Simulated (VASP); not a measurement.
## NaTlTe2: single point with PBE

The system is NaTlTe2.

```
Na Te Tl
1.0
     4.63459    0.00000    0.00000
     0.00000    4.63459    0.00000
     0.00000    0.00000    7.42294
Na Te Tl
1 2 1
Direct
  0.00000 0.00000 0.00000
  0.00000 0.50000 0.26857
  0.50000 0.00000 0.73143
  0.50000 0.50000 0.50000
```

- Program: VASP 6.6.1
- Task: single point
- Functional: PBE
- Potentials or basis: VASP PAW PBE potentials, release 64 (Na_pv, Te, Tl_d)
- Cutoff: 500 eV
- k mesh: 4 × 4 × 2
- Occupations: methfessel-paxton, width 0.05 eV
- Spin: no spin polarisation

```yaml
Pressure: 0.9 GPa
Largest_force: 0.127 eV/Å
Band_gap_on_the_k_mesh: 0.05 eV
```

Forces on the atoms (eV/Å):
```
Na   0.000  0.000  0.000
Te   0.000  0.000 -0.127
Te   0.000  0.000  0.127
Tl   0.000  0.000  0.000
```

Stress tensor (GPa, compression positive):
```
0.98 0.00 0.00
0.00 0.98 0.00
0.00 0.00 0.88
```

Levels at points of the mesh, in eV from the valence-band top:
| k point | band 14 | band 15 | band 16 | band 17 | band 18 | band 19 |
| --- | --- | --- | --- | --- | --- | --- |
| (0.00, 0.00, 0.00) | -0.46 | 0.00 | 0.00 | 0.05 | 2.57 | 3.94 |
| (0.50, 0.00, 0.00) | -1.43 | -0.98 | -0.04 | 1.22 | 4.38 | 4.87 |
| (0.50, 0.50, 0.00) | -1.63 | -1.63 | -0.91 | 1.20 | 2.99 | 2.99 |
| (0.00, 0.00, 0.50) | -1.30 | -0.16 | -0.16 | 1.10 | 2.63 | 4.50 |
| (0.50, 0.00, 0.50) | -0.96 | -0.73 | -0.04 | 0.48 | 3.66 | 4.49 |
| (0.50, 0.50, 0.50) | -1.71 | -1.36 | -1.36 | 1.97 | 4.04 | 4.04 |

It took 39 s on 1 thread of Intel(R) Xeon(R) Processor (Emerald Rapids), on a shared host, peak memory 0.27 GiB.

Caveat: the k points lie up to 0.42 Å⁻¹ apart; spin-orbit coupling is left out, which moves the levels of the heavy elements. A k mesh can miss the band edges.
